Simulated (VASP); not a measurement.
A run of VASP 6.6.1 is set up as follows.

Contents of INCAR:

```
ALGO     = Normal         # electronic algorithm
EDIFF    = 1E-6           # SCF threshold, eV
ENCUT    = 600            # plane-wave cutoff, eV
GGA      = PE             # functional
GGA_COMPAT= False        
ISIF     = 2              # what is computed and relaxed
ISMEAR   = 0              # smearing method
LASPH    = True           # aspherical terms in the spheres
LCHARG   = False          # write CHGCAR
LREAL    = False          # projectors in reciprocal space
LWAVE    = False          # write WAVECAR
NBANDS   = 29             # bands
NELM     = 120            # most SCF steps
PREC     = Accurate       # precision mode
SIGMA    = 0.15           # smearing width, eV
```

KPOINTS

```
k-points
0
Gamma
  3 3 2
```

POSCAR

```
Sb2Te2O3
1.0
    5.2485141737      0.0000000000      0.0000000000
    0.0000000000      5.2485141737      0.0000000000
    0.0000000000      0.0000000000      6.9488878224
Sb Te O
2 2 3
Direct
    0.0000000000      0.5000000000      0.0000000000
    0.5000000000      0.0000000000      0.0000000000
    0.0000000000      0.0000000000      0.7758408013
    0.0000000000      0.0000000000      0.2241591987
    0.0000000000      0.0000000000      0.5000000000
    0.0000000000      0.5000000000      0.5000000000
    0.5000000000      0.0000000000      0.5000000000
```

Potentials or basis: VASP PAW PBE potentials, release 64 (Sb, Te, O).

Run with:

```console
$ cat potpaw_PBE.64/Sb/POTCAR potpaw_PBE.64/Te/POTCAR potpaw_PBE.64/O/POTCAR > POTCAR
$ mpirun -np 1 vasp_std > vasp.out
```

Estimate the pressure.

-0.2 GPa.

What does it give for the largest force?

0.019 eV/Å.

Stress tensor (GPa, compression positive):
```
-0.44  0.00  0.00
 0.00 -0.44  0.00
 0.00  0.00  0.17
```

Caveat: the k points lie up to 0.45 Å⁻¹ apart.

Timing: the PBE single point behind this (7 atoms in its input) took 96 s on one MPI rank of Intel Xeon 8481C. The host was shared, so the time is rough.
